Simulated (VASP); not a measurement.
GaN, 2 atoms in the cell. The cell holds a slab with vacuum, 2 atoms: a = 3.100 Å, b = 3.100 Å, c = 28.000 Å, α = 90.00°, β = 90.00°, γ = 120.00°. 

* Program: VASP 6.6.1
* Task: single point
* Functional: LDA
* Potentials or basis: VASP PAW LDA potentials, release 64 (Ga_d, N)
* Cutoff: 520 eV
* k mesh: 12 × 12 × 1
* Occupations: gaussian, width 0.02 eV
* Spin: no spin polarisation
* Dipole correction: yes
* Further INCAR settings: ALGO = Normal; EDIFF = 1e-06; NBANDS = 16; NELMDL = -8

Potentials or basis: VASP PAW LDA potentials, release 64 (Ga_d, N).

Command:

```sh
$ cat potpaw_LDA.64/Ga_d/POTCAR potpaw_LDA.64/N/POTCAR > POTCAR
$ mpirun -np 1 vasp_std > vasp.out
```

Hardware: 1 thread of Intel Xeon 8481C (shared host).

Q: How long does it take, and how much memory?

A: It took 3 min on 1 thread of Intel Xeon 8481C (shared host), peak memory 0.3 GiB. Counts: scf iterations 35, k points 19.
